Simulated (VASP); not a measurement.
Runs of VASP 6.6.1 on KTaO3. The structure is that of space group Pm-3m (No. 221), or close to it. The cells are those of the table. 

```csv
task,potentials or basis,cell,cutoff (eV),gap on the mesh (eV),pressure (GPa)
electric field gradients,"VASP PAW LDA potentials, release 64 (K_sv, Ta_pv, O)","a = 3.988, b = 3.988, c = 4.108 Å, 5 atoms",520,2.04,-9.6
electric field gradients,"VASP PAW LDA potentials, release 64 (K_sv, Ta_sv_GW, O)","a = 3.988 Å, angles 89.4°, 5 atoms",520,2.14,-4.9
electric field gradients,"VASP PAW LDA potentials, release 64 (K_sv, Ta_pv, O)","a = 3.988 Å, angles 90.6°, 5 atoms",520,2.10,-4.4
electric field gradients,"VASP PAW LDA potentials, release 64 (K_sv, Ta_pv, O)","a = 4.068, b = 4.068, c = 3.988 Å, 5 atoms",520,(a),-11.4
electric field gradients,"VASP PAW LDA potentials, release 64 (K_sv, Ta_pv, O)","a = 4.028, b = 4.028, c = 3.988 Å, 5 atoms",520,2.08,-8.2
electric field gradients,"VASP PAW LDA potentials, release 64 (K_sv, Ta_pv, O)","a = 3.909, b = 3.909, c = 3.988 Å, 5 atoms",520,(b),4.5
single point,"VASP PAW LDA potentials, release 64 (K_sv, Ta_pv, O)","a = 3.989 Å, angles 91.7°, 5 atoms",600,2.01,-4.5
electric field gradients,"VASP PAW LDA potentials, release 64 (K_sv, Ta_pv, O)","a = 3.989 Å, angles 88.8°, 5 atoms",520,2.09,-4.4
```

Alike in all rows: level LDA; no spin polarisation; k mesh 5 × 5 × 5; smearing fermi-dirac 0.01 eV.

Problem. Fill in the values left out.

Solution. (a) 2.02; (b) 2.20.

Caveats: spin-orbit coupling is left out, which moves the levels of the heavy elements; the cell stands under tension (at least some runs); the stress differs along the axes, from -16 to -6 GPa (at least some runs); the stress differs along the axes, from -14 to -7 GPa (at least some runs); the stress differs along the axes, from -1 to 7 GPa (at least some runs).

A k mesh can miss the band edges, and the runs leave out spin-orbit coupling on Ta.

The runs don't all hold the same shells in valence.

Cost: 8 timed runs behind this (inputs of 5 atoms) took 16 to 51 s of wall time each (median 31 s), on one MPI rank of various AMD EPYC and Intel Xeon processors. Of these: LDA single point, 16 s. Launch command: `mpirun -np 1 vasp_std > vasp.out`. The hosts were shared with other jobs, which can slow a run.
